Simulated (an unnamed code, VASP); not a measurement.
**SnO2 in VASP and in the unnamed code**

```
Sn O
1.0
     0.00000    4.48336    4.48336
     4.48336    0.00000    4.48336
     4.48336    4.48336    0.00000
Sn O
4 8
Direct
  0.62500 0.12500 0.12500
  0.12500 0.62500 0.12500
  0.12500 0.12500 0.62500
  0.12500 0.12500 0.12500
  0.36494 0.87835 0.87835
  0.87835 0.36494 0.87835
  0.87835 0.87835 0.36494
  0.87835 0.87835 0.87835
  0.88506 0.37165 0.37165
  0.37165 0.88506 0.37165
  0.37165 0.37165 0.88506
  0.37165 0.37165 0.37165
```

Alike in both runs: task relaxation of cell and atoms; functional PBE; k mesh 4 × 4 × 4; occupations gaussian, width 0.1 eV; no spin polarisation.

```csv
,VASP,unnamed code
version,VASP 6.6.1,unnamed code
potentials or method,"VASP PAW PBE potentials, release 64 (Sn_d, O), cutoff 600 eV","scalar-relativistic, plane waves, PAW"
valence electrons in the cell,104,104
```

|  | VASP | unnamed code | unnamed code less VASP |
| --- | --- | --- | --- |
| gap on the k mesh at the Fermi level, each at its own relaxed structure (eV) | 1.81 | 1.86 | +0.050 |
| relaxed volume (Å³/atom) | 15.45 | 15.39 | -0.060 |
| relaxed cell length with the largest relative difference (Å) | 6.400 | 6.392 | -0.0083 |

Time and hardware:

|  | VASP | unnamed code |
| --- | --- | --- |
| wall time | not given | 13 s |
| run on | 1 core | 2 threads |
| processor | AMD EPYC 7R13 (Zen 3) | Arm Neoverse V2 |
| launch command | `mpirun -np 1 vasp_std > vasp.out` | `dft run input.yaml --threads 2 --pin off --max-ram 5120MiB --backend cpu --events-out ev --progress --plain --runs-dir out` |

Each run was timed once on a host shared with other jobs, which can slow it. The unnamed code's time covers its whole relaxation, of 5 steps. The unnamed code was a development build.
